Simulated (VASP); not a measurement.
# Zn2CdSeS2 (I4/mmm) in VASP: single point with PBE

Aim: the single point of Zn2CdSeS2 with PBE.

All numbers are computed with VASP 6.6.1; they aren't measurements. Logs are shortened: lines on timing, memory, paths and dates and some standing lists are left out, and cuts for length are marked.

### 1 The cell of the first run

The structure is tetragonal, space group I4/mmm (No. 139). The conventional cell has a = 4.465 Å, b = 4.465 Å, c = 13.702 Å, α = 90.00°, β = 90.00°, γ = 90.00°. Within 3.2 Å of Zn (site symmetry 4mm) lie 4 S at 2.41 Å and 1 Se at 2.52 Å. Cd (site symmetry 4/mmm) has 4 Se at 3.16 Å and 10 Zn at 4.04 to 4.33 Å and 8 S at 4.09 Å and 4 Cd at 4.47 Å within 4.5 Å. Se (site symmetry 4/mmm) has 2 Zn at 2.52 Å and 4 Cd at 3.16 Å within 3.3 Å. Within 3.2 Å of S (site symmetry -4m2) lie 4 Zn at 2.41 Å and 4 S at 3.16 Å.

The cell was generated, and may not be a known phase.

### 2 Single point, PBE

Input file INCAR:

```
SYSTEM = Zn2CdSeS2
PREC     = Accurate       ! precision mode
ENCUT    = 500            ! plane-wave cutoff, eV
EDIFF    = 1E-6           ! SCF threshold, eV
ISMEAR   = 0              ! smearing method
SIGMA    = 0.15           ! smearing width, eV
LREAL    = .False.        ! projectors in reciprocal space
LASPH    = .True.         ! aspherical terms in the spheres
NELM     = 120            ! most SCF steps
ALGO     = Normal         ! electronic algorithm
ISIF     = 2              ! what is computed and relaxed
LWAVE    = .False.        ! write WAVECAR
LCHARG   = .False.        ! write CHGCAR
GGA      = PE             ! functional
NBANDS   = 36             ! bands
GGA_COMPAT= .False.
```

Input file KPOINTS:

```
Automatic mesh
0
Gamma
  4 4 4
  0 0 0
```

Input file POSCAR:

```
Zn2CdSeS2
1.0
   -2.2327266334      2.2327266334      6.8510198383
    2.2327266334     -2.2327266334      6.8510198383
    2.2327266334      2.2327266334     -6.8510198383
Zn Cd Se S
2 1 1 2
Direct
    0.6841335223      0.6841335223      0.0000000000
    0.3158664777      0.3158664777      0.0000000000
    0.0000000000      0.0000000000      0.0000000000
    0.5000000000      0.5000000000      0.0000000000
    0.2500000000      0.7500000000      0.5000000000
    0.7500000000      0.2500000000      0.5000000000
```

Potentials or basis: VASP PAW PBE potentials, release 64 (Zn, Cd, Se, S).

Started as:

```console
$ cat potpaw_PBE.64/Zn/POTCAR potpaw_PBE.64/Cd/POTCAR potpaw_PBE.64/Se/POTCAR potpaw_PBE.64/S/POTCAR > POTCAR
$ mpirun -np 1 vasp_std > vasp.out
```

OUTCAR:

```text
SYSTEM = Zn2CdSeS2
   PREC = Accurate
   ENCUT = 500
   EDIFF = 1E-6
   ISMEAR = 0
   LREAL = .False.
   LASPH = .True.
   NELM = 120
   ISIF = 2
   GGA = PE

 ion  position               nearest neighbor table
   1  0.684  0.684  0.000-   5 2.41   6 2.41   5 2.41   6 2.41   4 2.52
   2  0.316  0.316  0.000-   5 2.41   6 2.41   5 2.41   6 2.41   4 2.52
   3  0.000  0.000  0.000-   4 3.16   4 3.16   4 3.16   4 3.16
   4  0.500  0.500  0.000-   1 2.52   2 2.52   3 3.16   3 3.16   3 3.16   3 3.16
   5  0.250  0.750  0.500-   2 2.41   1 2.41   2 2.41   1 2.41
   6  0.750  0.250  0.500-   2 2.41   1 2.41   2 2.41   1 2.41

  LATTYP: Found a body centered tetragonal cell.
 ALAT       =     4.4654532668
 C/A-ratio  =     3.0684543893

  Lattice vectors:

 A1 = (  -2.2327266334,   2.2327266334,   6.8510198383)
 A2 = (   2.2327266334,  -2.2327266334,   6.8510198383)
 A3 = (   2.2327266334,   2.2327266334,  -6.8510198383)

Analysis of symmetry for initial positions (statically):
=====================================================================
 Subroutine PRICEL returns:
 Original cell was already a primitive cell.

 Routine SETGRP: Setting up the symmetry group for a
 body centered tetragonal supercell.

 Subroutine GETGRP returns: Found 16 space group operations
 (whereof 16 operations were pure point group operations)
 out of a pool of 16 trial point group operations.

The static configuration has the point symmetry D_4h.

Analysis of symmetry for dynamics (positions and initial velocities):
=====================================================================
 Subroutine PRICEL returns:
 Original cell was already a primitive cell.

 Routine SETGRP: Setting up the symmetry group for a
 body centered tetragonal supercell.

 Subroutine GETGRP returns: Found 16 space group operations
 (whereof 16 operations were pure point group operations)
 out of a pool of 16 trial point group operations.

The dynamic configuration has the point symmetry D_4h.

 Subroutine INISYM returns: Found 16 space group operations
 (whereof 16 operations are pure point group operations),
 and found     1 'primitive' translations

----------------------------------------------------------------------------------------

                                     Primitive cell

[... 86 lines left out ...]
   EDIFF  = 0.1E-05   stopping-criterion for ELM
   LREAL  =      F    real-space projection
   EDIFFG = 0.1E-04   stopping-criterion for IOM
   NSW    =      0    number of steps for IOM
   IBRION =     -1    ionic relax: 0-MD 1-quasi-New 2-CG
   NFREE  =      0    steps in history (QN), initial steepest desc. (CG)
   ISIF   =      2    stress and relaxation
   ISYM   =      2    0-nonsym 1-usesym 2-fastsym
   POTIM  = 0.5000    time-step for ionic-motion
   TEBEG  =    0.0;   TEEND  =   0.0 temperature during run
   PSTRESS=    0.0 pullay stress
   NELECT =      54.0000    total number of electrons
   NUPDOWN=      -1.0000    fix difference up-down
   EMIN   =  10.00;   EMAX   =-10.00  energy-range for DOS
   EFERMI =   0.00;   METHOD = LEGACY
   ISMEAR =     0;   SIGMA  =   0.15  broadening in eV -4-tet -1-fermi 0-gaus
   EFERMI_NEDOS =   21; number of points for ismear=-14 and -15
   IALGO  =     38    algorithm
   IMIX   =      4    mixing-type and parameters
     AMIX     =   0.40;   BMIX     =  1.00
     AMIX_MAG =   1.60;   BMIX_MAG =  1.00
  volume/ion in A,a.u.               =      22.77       153.65
  Fermi-wavevector in a.u.,A,eV,Ry     =   1.201464  2.270437 19.640213  1.443515
  Thomas-Fermi vector in A             =   2.337272
   LORBIT       =      0    0 simple, 1 ext, 2 COOP (PROOUT), +10 PAW based schemes
   GGA     = PE    functional components
   LHFCALC =     F    Hartree Fock is set to
   AEXX    =    0.0000 exact exchange contribution
   IVDW    =     0    specifies the selected vdW correction
   LEPSILON=     F    determine dielectric tensor
   LRPA    =     F    only Hartree local field effects (RPA)
 non-spin polarized calculation
 Gauss-broadening in eV      SIGMA  =   0.15
  energy-cutoff  :      500.00
  volume of cell :      136.61
 maximum number of plane-waves:      3500
 NGX is ok and might be reduce to    56

 number of electron      54.0000001 magnetization

 Free energy of the ion-electron system (eV)
  ---------------------------------------------------
  ext. energy  EPLUGINS =         0.00000000
  ---------------------------------------------------
  free energy    TOTEN  =       -16.24398083 eV

  energy without entropy =      -16.20165980  energy(sigma->0) =      -16.22282032

 E-fermi :   2.3711     XC(G=0):  -9.4196

 val. band max:        2.3339384534   @ k =   0.5000   0.2500   0.0000
 cond. band min:       2.4111738402   @ k =  -0.2500   0.2500   0.0000
 fundamental gap:      0.0772353868
 Fermi energy:         2.3710684258

 k-point     1 :       0.0000    0.0000    0.0000
  band No.  band energies     occupation
      1     -11.5849      2.00000
      2     -10.4691      2.00000
      3      -9.2971      2.00000
      4      -6.0257      2.00000
      5      -6.0245      2.00000
      6      -6.0245      2.00000
[... 496 lines left out ...]
     35       7.9650      0.00000
     36       9.5230      0.00000

------------------------ aborting loop because EDIFF is reached ----------------------------------------

  FORCE on cell =-STRESS in cart. coord.  units (eV):
  Direction    XX          YY          ZZ          XY          YZ          ZX
  --------------------------------------------------------------------------------------
  -------------------------------------------------------------------------------------
  Total        0.4147041      0.4147041      0.7403140      0.0000000      0.0000000      0.0000000
  in kB        4.8636531      4.8636531      8.6824086      0.0000000      0.0000000      0.0000000
  external PRESSURE =       6.1365716 kB  Pullay stress =       0.0000000 kB

 VOLUME and BASIS-vectors are now :
 -----------------------------------------------------------------------------
  energy-cutoff  :      500.00
  volume of cell :      136.61
      direct lattice vectors                 reciprocal lattice vectors
    -2.232726633  2.232726633  6.851019838     0.000000000  0.223941432  0.072981835
     2.232726633 -2.232726633  6.851019838     0.223941432  0.000000000  0.072981835
     2.232726633  2.232726633 -6.851019838     0.223941432  0.223941432  0.000000000

 POSITION                                       TOTAL-FORCE (eV/Angst)
 -----------------------------------------------------------------------------------
      0.00000      0.00000      9.37402         0.000000      0.000000      0.004378
      0.00000      0.00000      4.32802        -0.000000     -0.000000     -0.004378
      0.00000      0.00000      0.00000        -0.000000     -0.000000     -0.000000
      0.00000      0.00000      6.85102        -0.000000     -0.000000     -0.000000
      2.23273      0.00000      3.42551        -0.000000     -0.000000      0.000000
      0.00000      2.23273      3.42551        -0.000000     -0.000000      0.000000
 -----------------------------------------------------------------------------------
    total drift:                               -0.000000     -0.000000      0.000000

  FREE ENERGIE OF THE ION-ELECTRON SYSTEM (eV)
  ---------------------------------------------------
  free  energy   TOTEN  =       -16.2439808284 eV

  energy  without entropy=      -16.2016598047  energy(sigma->0) =      -16.22282032
```

OSZICAR:

```text
N       E                     dE             d eps       ncg     rms          rms(c)
DAV:   1     0.419893957898E+03    0.41989E+03   -0.24340E+04   936   0.158E+03
DAV:   2     0.293086034293E+02   -0.39059E+03   -0.37581E+03   952   0.379E+02
DAV:   3    -0.165322627226E+02   -0.45841E+02   -0.44631E+02  1104   0.127E+02
DAV:   4    -0.181040323597E+02   -0.15718E+01   -0.15642E+01  1088   0.226E+01
DAV:   5    -0.181251419530E+02   -0.21110E-01   -0.21100E-01  1088   0.269E+00    0.121E+01
DAV:   6    -0.162306818766E+02    0.18945E+01   -0.30422E+00  1384   0.312E+01    0.903E+00
DAV:   7    -0.163663402280E+02   -0.13566E+00   -0.21129E+00  1048   0.701E+00    0.373E+00
DAV:   8    -0.163102456894E+02    0.56095E-01   -0.43549E-01  1128   0.473E+00    0.265E+00
DAV:   9    -0.162436208124E+02    0.66625E-01   -0.80861E-02  1016   0.230E+00    0.298E-01
DAV:  10    -0.162443273214E+02   -0.70651E-03   -0.17261E-02  1184   0.128E+00    0.196E-01
DAV:  11    -0.162439345665E+02    0.39275E-03   -0.23816E-03  1056   0.332E-01    0.127E-01
DAV:  12    -0.162440746457E+02   -0.14008E-03   -0.47636E-04  1040   0.197E-01    0.604E-02
DAV:  13    -0.162439832322E+02    0.91413E-04   -0.14141E-04  1172   0.102E-01    0.174E-02
DAV:  14    -0.162439820816E+02    0.11507E-05   -0.39965E-05  1008   0.345E-02    0.957E-03
DAV:  15    -0.162439809553E+02    0.11263E-05   -0.30374E-06   904   0.969E-03    0.355E-03
DAV:  16    -0.162439808284E+02    0.12680E-06   -0.77482E-07   648   0.894E-03
   1 F= -.16243981E+02 E0= -.16222820E+02  d E =-.423210E-01
```

stdout:

```text
POSCAR found type information on POSCAR ZnCdSeS
 POSCAR found :  4 types and       6 ions
 scaLAPACK will be used
 LDA part: xc-table for (Slater+PW92), standard interpolation
 POSCAR, INCAR and KPOINTS ok, starting setup
 FFT: planning ... GRIDC
 FFT: planning ... GRID_SOFT
 FFT: planning ... GRID
 WAVECAR not read
 entering main loop
```

Wall time 3.2 min (1 thread of Intel Xeon 8481C, shared host); peak memory 0.46 GiB.

What came out:

| Quantity | Value |
| --- | --- |
| Free energy | -16.2440 eV |
| Pressure | 0.6 GPa |
| Largest force | 0.004 eV/Å |
| Band gap on the k mesh | zero (bands 27 and 28 overlap by 1.49 eV) |

Forces on the atoms (eV/Å):
```
Zn   0.000  0.000  0.004
Zn   0.000  0.000 -0.004
Cd   0.000  0.000  0.000
Se   0.000  0.000  0.000
S    0.000  0.000  0.000
S    0.000  0.000  0.000
```

Stress tensor (GPa, compression positive):
```
0.49 0.00 0.00
0.00 0.49 0.00
0.00 0.00 0.87
```

Levels at points of the mesh, in eV from the Fermi level:
| k point | band 23 | band 24 | band 25 | band 26 | band 27 | band 28 | band 29 | band 30 | band 31 | band 32 |
| --- | --- | --- | --- | --- | --- | --- | --- | --- | --- | --- |
| (0.00, 0.00, 0.00) | -2.14 | -1.75 | -1.20 | -0.84 | -0.69 | -0.69 | 0.53 | 1.74 | 5.02 | 5.04 |
| (0.50, 0.00, 0.00) | -2.82 | -2.65 | -2.46 | -1.46 | -1.20 | 1.84 | 2.55 | 3.20 | 3.39 | 4.29 |
| (0.50, 0.50, 0.00) | -3.08 | -2.67 | -1.87 | -1.59 | 0.67 | 0.67 | 2.21 | 3.04 | 4.58 | 6.04 |
| (0.50, 0.50, 0.50) | -1.84 | -1.84 | -1.57 | -0.82 | -0.82 | -0.82 | 1.00 | 3.21 | 3.90 | 4.68 |

Caveat: the k points lie up to 0.37 Å⁻¹ apart, too coarse for converged energies and pressures of a metal.

The gap in the log of VASP goes by the Fermi energy; the results here count the filled bands.